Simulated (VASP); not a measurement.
# Mn (P6_3/mmc) in VASP: notebook

Mn is run at these levels: r2SCAN; tasks: single point.

Program: VASP 6.6.1. These are calculated values, not measurements. Logs are shortened: lines on timing, memory, paths and dates and some standing lists are left out, and cuts for length are marked.

## 1. The cell of the first run

Symmetry: P6_3/mmc, No. 194, hexagonal system. Conventional cell: a = 2.460 Å, b = 2.460 Å, c = 7.958 Å, α = 90.00°, β = 90.00°, γ = 120.00°. Mn (site symmetry -3m) has 12 Mn at 2.44 to 2.46 Å within 3.2 Å. Mn (site symmetry -6m2) has 12 Mn at 2.44 to 2.46 Å within 3.2 Å.

This isn't the form of Mn at room conditions, which is a 58-atom cubic cell.

## 2. Single point, r2SCAN

POSCAR reads:

```
Mn
1.0
    2.4596328281      0.0000000000      0.0000000000
   -1.2298164140      2.1301045132      0.0000000000
    0.0000000000      0.0000000000      7.9579876579
Mn
4
Direct
    1.0000000000      1.0000000000      0.0000000000
    1.0000000000      0.0000000000      0.5000000000
    0.3333333333      0.6666666667      0.2500000000
    0.6666666667      0.3333333333      0.7500000000
```

INCAR.step1 reads:

```
SYSTEM = Mn
PREC     = Accurate       ! precision mode
ENCUT    = 520            ! plane-wave cutoff, eV
ISMEAR   = -1             ! smearing method
SIGMA    = 0.1            ! smearing width, eV
LREAL    = .False.        ! projectors in reciprocal space
LASPH    = .True.         ! aspherical terms in the spheres
NELM     = 60             ! most SCF steps
NBANDS   = 34             ! bands
GGA      = PE             ! functional
ALGO     = Normal         ! electronic algorithm
EDIFF    = 1E-4           ! SCF threshold, eV
LWAVE    = .True.         ! write WAVECAR
LCHARG   = .False.        ! write CHGCAR
```

INCAR.step2 reads:

```
SYSTEM = Mn
PREC     = Accurate       ! precision mode
ENCUT    = 520            ! plane-wave cutoff, eV
EDIFF    = 1E-7           ! SCF threshold, eV
ISMEAR   = -1             ! smearing method
SIGMA    = 0.1            ! smearing width, eV
LREAL    = .False.        ! projectors in reciprocal space
LASPH    = .True.         ! aspherical terms in the spheres
NELM     = 60             ! most SCF steps
ALGO     = Normal         ! electronic algorithm
ISIF     = 2              ! what is computed and relaxed
LWAVE    = .False.        ! write WAVECAR
LCHARG   = .False.        ! write CHGCAR
METAGGA  = R2SCAN         ! meta-GGA
LMIXTAU  = .True.       
NBANDS   = 34             ! bands
ISTART   = 1
```

KPOINTS reads:

```
regular mesh
0
Gamma
  14 14 4
  0 0 0
```

Potentials or basis: VASP PAW PBE potentials, release 64 (Mn_pv).

Run with:

```
$ cat potpaw_PBE.64/Mn_pv/POTCAR > POTCAR
$ cp INCAR.step1 INCAR
$ mpirun -np 1 vasp_std > vasp.out
$ cp INCAR.step2 INCAR
$ mpirun -np 1 vasp_std > vasp.out
```

OUTCAR:

```text
SYSTEM = Mn
   PREC = Accurate
   ENCUT = 520
   EDIFF = 1E-7
   ISMEAR = -1
   LREAL = .False.
   LASPH = .True.
   NELM = 60
   ISIF = 2
   METAGGA = R2SCAN
   ISTART = 1

 ion  position               nearest neighbor table
   1  0.000  0.000  0.000-   3 2.44   4 2.44   4 2.44   3 2.44   4 2.44   3 2.44
   2  0.000  0.000  0.500-   3 2.44   4 2.44   4 2.44   3 2.44   4 2.44   3 2.44
   3  0.333  0.667  0.250-   1 2.44   2 2.44   1 2.44   2 2.44   1 2.44   2 2.44
   4  0.667  0.333  0.750-   1 2.44   2 2.44   1 2.44   2 2.44   1 2.44   2 2.44

  LATTYP: Found a hexagonal cell.
 ALAT       =     2.4596328281
 C/A-ratio  =     3.2354372437

  Lattice vectors:

 A1 = (   2.4596328281,   0.0000000000,   0.0000000000)
 A2 = (  -1.2298164140,   2.1301045132,   0.0000000000)
 A3 = (   0.0000000000,   0.0000000000,   7.9579876579)

Analysis of symmetry for initial positions (statically):
=====================================================================
 Subroutine PRICEL returns:
 Original cell was already a primitive cell.

 Routine SETGRP: Setting up the symmetry group for a
 hexagonal supercell.

 Subroutine GETGRP returns: Found 24 space group operations
 (whereof 12 operations were pure point group operations)
 out of a pool of 24 trial point group operations.

The static configuration has the point symmetry D_3d.
 The point group associated with its full space group is D_6h.

Analysis of symmetry for dynamics (positions and initial velocities):
=====================================================================
 Subroutine PRICEL returns:
 Original cell was already a primitive cell.

 Routine SETGRP: Setting up the symmetry group for a
 hexagonal supercell.

 Subroutine GETGRP returns: Found 24 space group operations
 (whereof 12 operations were pure point group operations)
 out of a pool of 24 trial point group operations.

The dynamic configuration has the point symmetry D_3d.
 The point group associated with its full space group is D_6h.

 Subroutine INISYM returns: Found 24 space group operations
 (whereof 12 operations are pure point group operations),
 and found     1 'primitive' translations

----------------------------------------------------------------------------------------

                                     Primitive cell

  volume of cell :      41.6941

  direct lattice vectors                    reciprocal lattice vectors
     2.459632828  0.000000000  0.000000000     0.406564748  0.234730266  0.000000000
    -1.229816414  2.130104513  0.000000000     0.000000000  0.469460533  0.000000000
     0.000000000  0.000000000  7.957987658     0.000000000  0.000000000  0.125659908

  length of vectors
     2.459632828  2.459632828  7.957987658     0.469460533  0.469460533  0.125659908

  position of ions in fractional coordinates (direct lattice)
     0.000000000  0.000000000  0.000000000
     0.000000000  0.000000000  0.500000000
     0.333333333  0.666666667  0.250000000
     0.666666667  0.333333333  0.750000000

  ion indices of the primitive-cell ions
   primitive index   ion index
                 1           1
                 2           2
                 3           3
                 4           4

----------------------------------------------------------------------------------------

 KPOINTS: regular mesh

Automatic generation of k-mesh.
 Grid dimensions read from file:
 generate k-points for:   14   14    4

 Generating k-lattice:

  Cartesian coordinates                     Fractional coordinates (reciprocal lattice)
     0.029040339  0.016766448  0.000000000     0.071428571  0.000000000  0.000000000
     0.000000000  0.033532895  0.000000000     0.000000000  0.071428571  0.000000000
     0.000000000  0.000000000  0.031414977     0.000000000  0.000000000  0.250000000

  Length of vectors
     0.033532895  0.033532895  0.031414977

  Shift w.r.t. Gamma in fractional coordinates (k-lattice)
     0.000000000  0.000000000  0.000000000

 Subroutine IBZKPT returns following result:
 ===========================================

 Found     72 irreducible k-points:

 Following reciprocal coordinates:
            Coordinates               Weight
  0.000000  0.000000  0.000000      1.000000
  0.071429  0.000000  0.000000      6.000000
  0.142857 -0.000000  0.000000      6.000000
  0.214286 -0.000000  0.000000      6.000000
  0.285714 -0.000000  0.000000      6.000000
  0.357143  0.000000  0.000000      6.000000
[... 16 lines left out ...]
  0.285714  0.285714  0.000000      6.000000
  0.357143  0.285714  0.000000      6.000000
 [... further k-points ...]
   k-points           NKPTS =     72   k-points in BZ     NKDIM =     72   number of bands    NBANDS=     34
   number of dos      NEDOS =    301   number of ions     NIONS =      4
   total plane-waves  NPLWV =  19440
   dimension x,y,z NGX =    18 NGY =   18 NGZ =   60
   dimension x,y,z NGXF=    36 NGYF=   36 NGZF=  120
   ions per type =               4
   NGX,Y,Z   is equivalent  to a cutoff of  12.17, 12.17, 12.53 a.u.
   NGXF,Y,Z  is equivalent  to a cutoff of  24.33, 24.33, 25.07 a.u.
 SYSTEM =  Mn
   PREC   = accura    normal or accurate (medium, high low for compatibility)
   ISTART =      1    job   : 0-new  1-cont  2-samecut
   ICHARG =      0    charge: 1-file 2-atom 10-const
   ISPIN  =      1    spin polarized calculation?
   LNONCOLLINEAR =      F non collinear calculations
   LSORBIT =      F    spin-orbit coupling
   LASPH  =      T    aspherical Exc in radial PAW
   ENCUT  =  520.0 eV  38.22 Ry    6.18 a.u.   4.57  4.57 14.80*2*pi/ulx,y,z
   NELM   =     60;   NELMIN=  2; NELMDL=  0     # of ELM steps
   EDIFF  = 0.1E-06   stopping-criterion for ELM
   LREAL  =      F    real-space projection
   EDIFFG = 0.1E-05   stopping-criterion for IOM
   NSW    =      0    number of steps for IOM
   IBRION =     -1    ionic relax: 0-MD 1-quasi-New 2-CG
   NFREE  =      0    steps in history (QN), initial steepest desc. (CG)
   ISIF   =      2    stress and relaxation
   ISYM   =      2    0-nonsym 1-usesym 2-fastsym
   POTIM  = 0.5000    time-step for ionic-motion
   TEBEG  =    0.0;   TEEND  =   0.0 temperature during run
   PSTRESS=    0.0 pullay stress
   NELECT =      52.0000    total number of electrons
   NUPDOWN=      -1.0000    fix difference up-down
   EMIN   =  10.00;   EMAX   =-10.00  energy-range for DOS
   EFERMI =   0.00;   METHOD = LEGACY
   ISMEAR =    -1;   SIGMA  =   0.10  broadening in eV -4-tet -1-fermi 0-gaus
   EFERMI_NEDOS =   21; number of points for ismear=-14 and -15
   IALGO  =     38    algorithm
   IMIX   =      4    mixing-type and parameters
     AMIX     =   0.40;   BMIX     =  1.00
     AMIX_MAG =   1.60;   BMIX_MAG =  1.00
  volume/ion in A,a.u.               =      10.42        70.34
  Fermi-wavevector in a.u.,A,eV,Ry     =   1.762183  3.330044 42.250044  3.105291
  Thomas-Fermi vector in A             =   2.830606
   LORBIT       =      0    0 simple, 1 ext, 2 COOP (PROOUT), +10 PAW based schemes
   METAGGA = R2SCAN    functional components
   LHFCALC =     F    Hartree Fock is set to
   AEXX    =    0.0000 exact exchange contribution
   IVDW    =     0    specifies the selected vdW correction
   LEPSILON=     F    determine dielectric tensor
   LRPA    =     F    only Hartree local field effects (RPA)
 non-spin polarized calculation
  energy-cutoff  :      520.00
  volume of cell :       41.69
 maximum number of plane-waves:      1151
   NGX =  9   NGY =  9   NGZ = 29

 number of electron      52.0000054 magnetization

 Free energy of the ion-electron system (eV)
  ---------------------------------------------------
  ext. energy  EPLUGINS =         0.00000000
  ---------------------------------------------------
  free energy    TOTEN  =       -57.17627980 eV

  energy without entropy =      -57.01708309  energy(sigma->0) =      -57.09668145

 E-fermi :  10.7857     XC(G=0): -15.6171

 val. band max:       10.7813086928   @ k =   0.3571   0.2857   0.2500
 cond. band min:      10.7898300810   @ k =   0.3571   0.1429   0.2500
 fundamental gap:      0.0085213883
 Fermi energy:        10.7856625023

 k-point     1 :       0.0000    0.0000    0.0000
  band No.  band energies     occupation
      1     -39.4536      2.00000
      2     -39.0478      2.00000
      3     -38.9792      2.00000
      4     -38.6808      2.00000
      5     -38.6806      2.00000
      6     -38.6243      2.00000
[... 26 lines left out ...]
     33      12.0406      0.00001
     34      12.0406      0.00001

 k-point     2 :       0.0714    0.0000    0.0000
  band No.  band energies     occupation
      1     -39.4389      2.00000
      2     -39.0513      2.00000
      3     -38.9844      2.00000
      4     -38.7126      2.00000
      5     -38.6910      2.00000
      6     -38.6484      2.00000
[... 26 lines left out ...]
     33      12.0261      0.00001
     34      12.1015      0.00000

 k-point     3 :       0.1429   -0.0000    0.0000
  band No.  band energies     occupation
      1     -39.3966      2.00000
      2     -39.0676      2.00000
      3     -39.0084      2.00000
      4     -38.7991      2.00000
      5     -38.7192      2.00000
      6     -38.7109      2.00000
[... 26 lines left out ...]
     33      12.1381      0.00000
     34      12.2948      0.00000

 k-point     4 :       0.2143   -0.0000    0.0000
  band No.  band energies     occupation
      1     -39.3327      2.00000
      2     -39.1115      2.00000
      3     -39.0737      2.00000
      4     -38.9179      2.00000
      5     -38.8400      2.00000
      6     -38.7760      2.00000
[... 26 lines left out ...]
     33      12.5513      0.00000
     34      12.5990      0.00000

 k-point     5 :       0.2857   -0.0000    0.0000
  band No.  band energies     occupation
      1     -39.2716      2.00000
      2     -39.1828      2.00000
      3     -39.1729      2.00000
      4     -39.0445      2.00000
      5     -38.9888      2.00000
      6     -38.8202      2.00000
[... 621 lines left out ...]
 k-point    22 :       0.3571    0.2143    0.0000
  band No.  band energies     occupation
      1     -39.3173      2.00000
      2     -39.3115      2.00000
      3     -39.1949      2.00000
      4     -39.1702      2.00000
      5     -39.0692      2.00000
      6     -39.0113      2.00000
[... 26 lines left out ...]
     33      15.7072      0.00000
     34      16.8662      0.00000

 k-point    23 :       0.2857    0.2857    0.0000
  band No.  band energies     occupation
      1     -39.2749      2.00000
      2     -39.2712      2.00000
      3     -39.2025      2.00000
      4     -39.1168      2.00000
      5     -39.1073      2.00000
      6     -39.0807      2.00000
[... 26 lines left out ...]
     33      15.9332      0.00000
     34      17.1956      0.00000

 k-point    24 :       0.3571    0.2857    0.0000
  band No.  band energies     occupation
      1     -39.2638      2.00000
      2     -39.2472      2.00000
      3     -39.1736      2.00000
      4     -39.1554      2.00000
      5     -39.1478      2.00000
      6     -39.0665      2.00000
[... 26 lines left out ...]
     33      17.2619      0.00000
     34      17.9288      0.00000

 [... further k-points ...]

------------------------ aborting loop because EDIFF is reached ----------------------------------------

  FORCE on cell =-STRESS in cart. coord.  units (eV):
  Direction    XX          YY          ZZ          XY          YZ          ZX
  --------------------------------------------------------------------------------------
  -------------------------------------------------------------------------------------
  Total        0.0481957      0.0481957      0.1160073      0.0000000      0.0000000      0.0000000
  in kB        1.8520144      1.8520144      4.4578104      0.0000000      0.0000000      0.0000000
  external PRESSURE =       2.7206131 kB  Pullay stress =       0.0000000 kB

 VOLUME and BASIS-vectors are now :
 -----------------------------------------------------------------------------
  energy-cutoff  :      520.00
  volume of cell :       41.69
      direct lattice vectors                 reciprocal lattice vectors
     2.459632828  0.000000000  0.000000000     0.406564748  0.234730266  0.000000000
    -1.229816414  2.130104513  0.000000000     0.000000000  0.469460533  0.000000000
     0.000000000  0.000000000  7.957987658     0.000000000  0.000000000  0.125659908

 POSITION                                       TOTAL-FORCE (eV/Angst)
 -----------------------------------------------------------------------------------
      0.00000      0.00000      0.00000        -0.000000      0.000000      0.000000
      0.00000      0.00000      3.97899        -0.000000      0.000000      0.000000
     -0.00000      1.42007      1.98950         0.000000      0.000000      0.000000
      1.22982      0.71003      5.96849        -0.000000      0.000000     -0.000000
 -----------------------------------------------------------------------------------
    total drift:                                0.000000     -0.000000      0.000000

  FREE ENERGIE OF THE ION-ELECTRON SYSTEM (eV)
  ---------------------------------------------------
  free  energy   TOTEN  =       -57.1762798042 eV

  energy  without entropy=      -57.0170830860  energy(sigma->0) =      -57.09668145
```

It took 3.7 min on 1 thread of Intel Xeon 6975P-C (Granite Rapids), shared host; peak memory 0.2 GiB.

What came out:

```yaml
Free_energy: -57.1763 eV
Pressure: 0.3 GPa
Band_gap_on_the_k_mesh: zero (bands 26 and 27 overlap by 2.17 eV)
```

Stress tensor (GPa, compression positive):
```
0.19 0.00 0.00
0.00 0.19 0.00
0.00 0.00 0.45
```

Levels at points of the mesh, in eV from the Fermi level:
```csv
k point,band 22,band 23,band 24,band 25,band 26,band 27,band 28,band 29,band 30,band 31
"(0.00, 0.00, 0.00)",-1.26,-1.14,-0.84,-0.84,-0.79,-0.79,0.34,0.34,0.53,0.79
"(0.50, 0.00, 0.00)",-1.32,-0.64,0.14,0.16,1.27,1.90,1.94,1.99,2.00,2.11
"(0.00, 0.00, 0.50)",-1.14,-0.99,-0.99,-0.99,-0.99,-0.90,-0.90,0.60,0.60,0.60
"(0.50, 0.00, 0.50)",-0.92,-0.55,-0.55,0.18,0.18,1.42,1.42,1.93,1.93,2.09
```

Caveat: the PAW data sets were made with another functional, which shifts forces and pressure a little; the run has no spin polarisation.

## 3. Single point, r2SCAN (9.17 Å³/atom)

This run uses another cell than the first one, of 9.17 Å³/atom.

POSCAR reads:

```
Mn
1.0
    2.3570267148      0.0000000000      0.0000000000
   -1.1785133574      2.0412450124      0.0000000000
    0.0000000000      0.0000000000      7.6260120173
Mn
4
Direct
    1.0000000000      1.0000000000      0.0000000000
    1.0000000000      0.0000000000      0.5000000000
    0.3333333333      0.6666666667      0.2500000000
    0.6666666667      0.3333333333      0.7500000000
```

INCAR.step1 reads:

```
SYSTEM = Mn
ALGO = Normal ; EDIFF = 1E-4
ENCUT = 520 ; GGA = PE
ISMEAR = -1 ; LASPH = .TRUE.
LCHARG = .FALSE. ; LREAL = .FALSE.
LWAVE = .TRUE. ; NBANDS = 34
NELM = 100 ; PREC = Accurate
SIGMA = 0.1
```

INCAR.step2 reads:

```
SYSTEM = Mn
ALGO = Normal ; EDIFF = 1E-6
ENCUT = 520 ; ISIF = 2
ISMEAR = -1 ; ISTART = 1
LASPH = .TRUE. ; LCHARG = .FALSE.
LMIXTAU = .TRUE. ; LREAL = .FALSE.
LWAVE = .FALSE. ; METAGGA = R2SCAN
NBANDS = 34 ; NELM = 100
PREC = Accurate ; SIGMA = 0.1
```

KPOINTS reads:

```
k-points
0
G
  16 16 5
  0 0 0
```

Potentials or basis: VASP PAW PBE potentials, release 64 (Mn_pv).

Run with:

```
$ cat potpaw_PBE.64/Mn_pv/POTCAR > POTCAR
$ cp INCAR.step1 INCAR
$ mpirun -np 1 vasp_std > vasp.out
$ cp INCAR.step2 INCAR
$ mpirun -np 1 vasp_std > vasp.out
```

Wall time 4 min (1 thread of Intel Xeon 6975P-C (Granite Rapids), shared host); peak memory 0.21 GiB.

Results (log left out):

* Free energy: -56.4390 eV
* Pressure: 52.3 GPa
* Band gap on the k mesh: zero (bands 26 and 27 overlap by 2.77 eV)

Stress tensor (GPa, compression positive):
```
52.54  0.00  0.00
 0.00 52.54  0.00
 0.00  0.00 51.82
```

Levels at points of the mesh, in eV from the Fermi level:
```csv
k point,band 24,band 25,band 26,band 27,band 28,band 29
"(0.00, 0.00, 0.00)",-1.03,-1.03,-0.95,-0.95,0.37,0.37
"(0.50, 0.00, 0.00)",0.15,0.16,1.62,2.28,2.32,2.38
```

Caveat: the cell stands under pressure; the PAW data sets were made with another functional, which shifts forces and pressure a little; the run has no spin polarisation.
